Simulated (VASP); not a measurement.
Set up this calculation in VASP 6.6.1, as the native input.

```yaml
Task: single point
Functional: PBE
Potentials_or_basis: VASP PAW PBE potentials, release 64 (Cd, Te, Se)
Cutoff: 500 eV
k_mesh: 3 × 3 × 2
Occupations: gaussian, width 0.15 eV
Spin: no spin polarisation
Dipole_correction: no
Further_INCAR_settings: ALGO = Normal; EDIFF = 1e-06; NBANDS = 40
```

The structure of Cd2TeSe5 lies in POSCAR:

```
Cd2TeSe5
1.0
    4.8247555741      0.0000000000      0.0000000000
   -2.4123777870      4.1783608942      0.0000000000
    0.0000000000      0.0000000000     11.4165003895
Cd Te Se
2 1 5
Direct
    0.0000000000      0.0000000000      0.2609533905
    0.0000000000      0.0000000000      0.7390466095
    0.0000000000      0.0000000000      0.5000000000
    0.3333333333      0.6666666667      0.8407330079
    0.3333333333      0.6666666667      0.1592669921
    0.6666666667      0.3333333333      0.1592669921
    0.6666666667      0.3333333333      0.8407330079
    0.0000000000      0.0000000000      0.0000000000
```

The cell was generated, and may not be a known phase.

These files were run (other wordings do the same):

INCAR

```
  PREC = Accurate
  ENCUT = 500
  EDIFF = 1E-6
  ISMEAR = 0
  SIGMA = 0.15
  LREAL = False
  LASPH = True
  NELM = 120
  ALGO = Normal
  ISIF = 2
  LWAVE = False
  LCHARG = False
  GGA = PE
  NBANDS = 40
  GGA_COMPAT = False
```

KPOINTS

```
Automatic mesh
0
Gamma
  3 3 2
```

Potentials or basis: VASP PAW PBE potentials, release 64 (Cd, Te, Se).

The run is started by

```sh
$ cat potpaw_PBE.64/Cd/POTCAR potpaw_PBE.64/Te/POTCAR potpaw_PBE.64/Se/POTCAR > POTCAR
$ mpirun -np 1 vasp_std > vasp.out
```

Results of the run:

* Pressure: 0.5 GPa
* Largest force: 0.064 eV/Å
* Band gap on the k mesh: zero (bands 30 and 31 overlap by 0.32 eV)

Caveat: the k points lie up to 0.50 Å⁻¹ apart; semilocal functionals underestimate gaps, and a narrow one can read as zero; spin-orbit coupling is left out, which moves the levels of the heavy elements.

Wall time 74 s on 1 thread of Intel(R) Xeon(R) Processor (Emerald Rapids), with other jobs on the host, peak memory 0.33 GiB.
